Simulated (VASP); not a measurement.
# Ti6Si: single point with LDA

Ti6Si, a slab with vacuum:

```
CELL_PARAMETERS angstrom
4.47612 0.00000 0.00000
-2.23806 3.87643 0.00000
0.00000 0.00000 21.38886
ATOMIC_POSITIONS crystal
Ti 0.66667 0.33333 0.18701
Ti 0.33333 0.66667 0.22973
Ti 0.00000 0.00000 0.27245
Ti 0.66667 0.33333 0.31195
Ti 0.33333 0.66667 0.34332
Ti 0.00000 0.00000 0.39221
Si 0.77778 0.22222 0.47216
```

```json
{
 "Program": "VASP 6.6.1",
 "Task": "single point",
 "Functional": "LDA",
 "Potentials or basis": "VASP PAW LDA potentials, release 64 (Ti_sv, Si)",
 "Cutoff": "520 eV",
 "k mesh": "6 × 6 × 1",
 "Occupations": "gaussian, width 0.1 eV",
 "Spin": "collinear spin",
 "Starting moments": "[0.0, 0.0, 0.0, 0.0, 0.0, 0.0, 2.0] μB",
 "Dipole correction": "yes",
 "Further INCAR settings": "ALGO = Normal; EDIFF = 1e-06; NBANDS = 51"
}
```

```yaml
Largest_force: 1.830 eV/Å
Band_gap_on_the_k_mesh: zero (filled and empty bands overlap)
Net_moment: 0.00 μB per cell
Valence_electrons_inside_the_program's_atomic_spheres: Ti 10.23, 10.46, 10.40, 10.31 (each value once); Si 1.54
```

Forces in eV/Å, atoms in the order of the input:
```
Ti  -0.031  0.018  0.011
Ti  -0.050  0.029  0.504
Ti   0.085 -0.049 -0.711
Ti   0.105 -0.061  0.057
Ti   0.083 -0.048  0.887
Ti   0.718 -0.414  0.752
Si  -0.909  0.525 -1.499
```

Levels at points of the mesh, in eV from the Fermi level:
Spin up:
```
           k point  band 34  band 35  band 36  band 37  band 38  band 39  band 40  band 41  band 42  band 43
(0.00, 0.00, 0.00)    -0.55    -0.48    -0.47    -0.41    -0.15    -0.05    -0.02     0.48     0.63     0.84
(0.50, 0.00, 0.00)    -0.82    -0.47    -0.42    -0.24    -0.12    -0.01     0.23     0.43     0.56     0.89
(0.50, 0.50, 0.00)    -0.48    -0.46    -0.36    -0.19    -0.17    -0.02     0.00     0.28     0.51     0.53
```
Spin down:
```csv
k point,band 34,band 35,band 36,band 37,band 38,band 39,band 40,band 41,band 42,band 43
"(0.00, 0.00, 0.00)",-0.55,-0.48,-0.47,-0.41,-0.15,-0.05,-0.02,0.48,0.63,0.84
"(0.50, 0.00, 0.00)",-0.82,-0.47,-0.42,-0.24,-0.12,-0.01,0.23,0.43,0.56,0.89
"(0.50, 0.50, 0.00)",-0.48,-0.46,-0.36,-0.19,-0.17,-0.02,0.00,0.28,0.51,0.53
```

Run time: 37 min on 1 thread of Oxide Virtual Turin-like Processor, with other jobs on the host, peak memory 0.6 GiB.
